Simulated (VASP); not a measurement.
**Sn2C3: single point with PBE**

The system is Sn2C3.

```
Sn C
1.0
     1.64595    0.95029    6.72705
    -1.64595    0.95029    6.72705
     0.00000   -1.90058    6.72705
Sn C
2 3
Cartesian
  0.0000 0.0000 8.0977
  0.0000 0.0000 12.0834
  0.0000 0.0000 0.0000
  0.0000 0.0000 3.7372
  0.0000 0.0000 16.4440
```

The cell was generated, and may not be a known phase.

- Program: VASP 6.6.1
- Task: single point
- Functional: PBE
- Potentials or basis: VASP PAW PBE potentials, release 64 (Sn_d, C)
- Cutoff: 600 eV
- k mesh: 5 × 5 × 5
- Occupations: gaussian, width 0.2 eV
- Spin: no spin polarisation
- Dipole correction: no
- Further INCAR settings: ALGO = Normal; EDIFF = 1e-06; NBANDS = 28

```json
{
 "Pressure": "-0.2 GPa",
 "Largest force": "0.029 eV/Å",
 "Band gap on the k mesh": "zero (bands 20 and 21 overlap by 1.07 eV)"
}
```

Forces in eV/Å, atoms in the order of the input:
```
Sn   0.000  0.000  0.029
Sn   0.000  0.000 -0.029
C    0.000  0.000  0.000
C    0.000  0.000 -0.013
C    0.000  0.000  0.013
```

Stress tensor (GPa, compression positive):
```
-0.25  0.00  0.00
 0.00 -0.25  0.00
 0.00  0.00 -0.01
```

Levels at points of the mesh, in eV from the Fermi level:
```
           k point  band 17  band 18  band 19  band 20  band 21  band 22  band 23  band 24
(0.00, 0.00, 0.00)    -1.93    -0.40    -0.40    -0.05     2.00     2.00     2.98     3.91
```

Run time: 4.8 min on 1 thread of Intel Xeon 8481C, on a shared host, peak memory 0.41 GiB.

Caveat: the k points lie up to 0.45 Å⁻¹ apart, too coarse for converged energies and pressures of a metal; spin-orbit coupling is left out, which moves the levels of the heavy elements.
